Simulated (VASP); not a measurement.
A run of VASP 6.6.1 is set up as follows.

File INCAR:

```
SYSTEM = ZnSe
ALGO     = Normal         ! electronic algorithm
DIPOL    = 0.5 0.5 0.500
EDIFF    = 1E-6           ! SCF threshold, eV
ENCUT    = 400            ! plane-wave cutoff, eV
GGA      = PE             ! functional
GGA_COMPAT= .False.      
IDIPOL   = 3            
ISIF     = 2              ! what is computed and relaxed
ISMEAR   = 0              ! smearing method
IVDW     = 12             ! dispersion correction
LASPH    = .True.         ! aspherical terms in the spheres
LCHARG   = .True.         ! write CHGCAR
LDIPOL   = .True.       
LELF     = .True.         ! ELF
LREAL    = .False.        ! projectors in reciprocal space
LVACPOTAV= .True.       
LVHAR    = .True.       
LWAVE    = .False.        ! write WAVECAR
NBANDS   = 16             ! bands
NELM     = 120            ! most SCF steps
NELMDL   = -8           
PREC     = Accurate       ! precision mode
SIGMA    = 0.02           ! smearing width, eV
```

Contents of KPOINTS:

```
k-points
0
Gamma
  9 9 1
  0 0 0
```

File POSCAR:

```
ZnSe
1.0
    4.2030000000      0.0000000000      0.0000000000
   -2.1015000000      3.6399047721      0.0000000000
    0.0000000000      0.0000000000     28.0000000000
Zn Se
1 1
Direct
    0.3333333333      0.6666666667      0.5025535714
    0.6666666667      0.3333333333      0.4974464286
```

Potentials or basis: VASP PAW PBE potentials, release 64 (Zn, Se).

Run with:

```bash
$ cat potpaw_PBE.64/Zn/POTCAR potpaw_PBE.64/Se/POTCAR > POTCAR
$ mpirun -np 1 vasp_std > vasp.out
```

(1) Predict the largest force.

(2) Predict the dispersion energy per atom.

(3) What does it give for the band gap on the k mesh?

Answers

(1) 0.034 eV/Å.

(2) -0.125 eV.

(3) 1.32 eV (least direct gap 1.50 eV).

Run time: the PBE+D3(BJ) single point behind this (2 atoms in its input) took 2.7 min on one MPI rank of Intel Xeon 8259CL. The host was shared with other jobs.
